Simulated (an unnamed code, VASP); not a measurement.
**Two plane-wave programs on BSe2**

File INCAR:

```
ALGO     = Normal         # electronic algorithm
EDIFF    = 1E-6           # SCF threshold, eV
ENCUT    = 500            # plane-wave cutoff, eV
GGA      = PE             # functional
GGA_COMPAT= False        
ISIF     = 2              # what is computed and relaxed
ISMEAR   = 1              # smearing method
LASPH    = True           # aspherical terms in the spheres
LCHARG   = False          # write CHGCAR
LREAL    = False          # projectors in reciprocal space
LWAVE    = False          # write WAVECAR
NBANDS   = 24             # bands
NELM     = 120            # most SCF steps
PREC     = Accurate       # precision mode
SIGMA    = 0.0277         # smearing width, eV
```

The input KPOINTS:

```
k-points
0
Gamma
  4 4 2
```

POSCAR

```
BSe2
1.0
    3.1597980000      2.8002310000      0.0000000000
    3.1597980000     -2.8002310000      0.0000000000
    0.0000000000      0.0000000000     -8.7486950000
B Se
2 4
Direct
    0.0000000000      0.0000000000      0.0000000000
    0.5000000000      0.5000000000      0.5000000000
    0.2139400000      0.7860600000      0.8766900000
    0.2860600000      0.7139400000      0.3766900000
    0.7860600000      0.2139400000      0.1233100000
    0.7139400000      0.2860600000      0.6233100000
```

Input for the unnamed code:

```yaml
crystal:
  lattice:
    - [3.159798, 2.800231, 0.0]
    - [3.159798, -2.800231, 0.0]
    - [0.0, 0.0, -8.748695]
  atoms:
    - { symbol: B, position: [0.0, 0.0, 0.0] }
    - { symbol: B, position: [0.5, 0.5, 0.5] }
    - { symbol: Se, position: [0.21394, 0.78606, 0.87669] }
    - { symbol: Se, position: [0.28606, 0.71394, 0.37669] }
    - { symbol: Se, position: [0.78606, 0.21394, 0.12331] }
    - { symbol: Se, position: [0.71394, 0.28606, 0.62331] }
  symmetry: { tolerance: 0.0003 }
kpoints:
  mp_grid: { grid: [4, 4, 2], shift: [0, 0, 0] }
magnetization:
  spin_polarized: false
scf:
  occupations: { method: cold, width: 0.0277 }
hamiltonian:
  pseudopotentials: { kind: paw }
  xc: pbe
basis:
  ecutwfc: 420
output:
  forces: true
  stress: true
  eigenvalues: true
```

Alike in both runs: task single point; functional PBE; k mesh 4 × 4 × 2; no spin polarisation.

|  | VASP | unnamed code |
| --- | --- | --- |
| version | VASP 6.6.1 | unnamed code |
| potentials or method | VASP PAW PBE potentials, release 64 (B, Se) | PAW plane waves |
| plane-wave cutoff (eV) | 500 | 420 |
| occupations | methfessel-paxton of order 1, width 0.0277 eV | cold, width 0.0277 eV |
| valence electrons in the cell | 30 | 70 |

|  | VASP | unnamed code | unnamed code less VASP |
| --- | --- | --- | --- |
| gap on the k mesh at the Fermi level (eV) | none | none | - |
| pressure (GPa) | 20.0 | 19.7 | -0.36 |
| traceless stress, the component that is largest in VASP (GPa) | -19.51 | -19.11 | +0.403 |
| rms of the force components (eV/Å) | 4.050 | 3.971 | -0.0790 |

Atom by atom the forces differ by 0.079 eV/Å (rms over components). A gap of «none» marks a metal or a gap that the smearing closes. VASP's potentials hold 30 valence electrons a cell and the unnamed code's 70, so a difference there can come from the potentials and not from the codes.

The k mesh is coarse, so the values compare programs but aren't converged.

Cost of the runs:

- unnamed code: 5.2 s of wall time on 1 thread of an Intel Xeon Platinum 8259CL (Skylake/Cascade Lake), started by `dft run input.yaml --threads 1 --pin off --max-ram 2560MiB --backend cpu --events-out ev --progress --plain --runs-dir out`.

Each time is that of a single run on a host shared with other jobs, which can slow it. A time includes anything else that the run computed. The unnamed code was a development build. These times show the scale of the cost.
